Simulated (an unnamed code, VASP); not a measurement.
One calculation of BN, two programs

```
B N
1.0
     2.39703    0.00000    0.00000
    -1.19851    2.15498    0.00000
     0.00000    0.00000    5.78079
B N
2 2
Direct
  0.32848 0.65696 0.25000
  0.67152 0.34304 0.75000
  0.34128 0.68256 0.75000
  0.65872 0.31744 0.25000
```

Change from the starting cell: normal strain along x -0.0367, normal strain along z -0.1100.

Alike in both runs: functional LDA; k mesh 12 × 12 × 4; occupations gaussian, width 0.05 eV; no spin polarisation.

The unnamed code relaxed the structure, and its values are those at the end. VASP's run is a single point on that final structure, the one shown.

```csv
,VASP,unnamed code
version,VASP 6.6.1,unnamed code
potentials or method,"VASP PAW LDA potentials, release 64 (B, N), cutoff 520 eV","scalar-relativistic, plane waves, PAW"
valence electrons in the cell,16,16
```

|  | VASP | unnamed code | unnamed code less VASP |
| --- | --- | --- | --- |
| gap on the k mesh at the Fermi level (eV) | 3.80 | 3.81 | +0.013 |
| least direct gap on the mesh (eV) | 4.16 | 4.18 | +0.012 |
| pressure (GPa) | 20.7 | 20.0 | -0.72 |

LDA's correlation is that of Perdew and Zunger in VASP and of Perdew and Wang (1992) in the unnamed code. The unnamed code's warnings: stress scf threshold loose.

Run times:

|  | unnamed code | VASP |
| --- | --- | --- |
| wall time | 7 s | not given |
| run on | 1 thread | 1 core |
| processor | Intel Xeon 6975P-C (Granite Rapids) | AMD EPYC 9R45 (Zen 5) |
| launch command | `dft run input.yaml --threads 1 --pin off --max-ram 2048MiB --backend cpu --events-out ev --progress --plain --runs-dir out` | `mpirun -np 1 vasp_std > vasp.out` |

Each time is that of a single run on a host shared with other jobs, which can slow it. The unnamed code's time covers its whole relaxation, of 4 steps. The unnamed code was a development build.
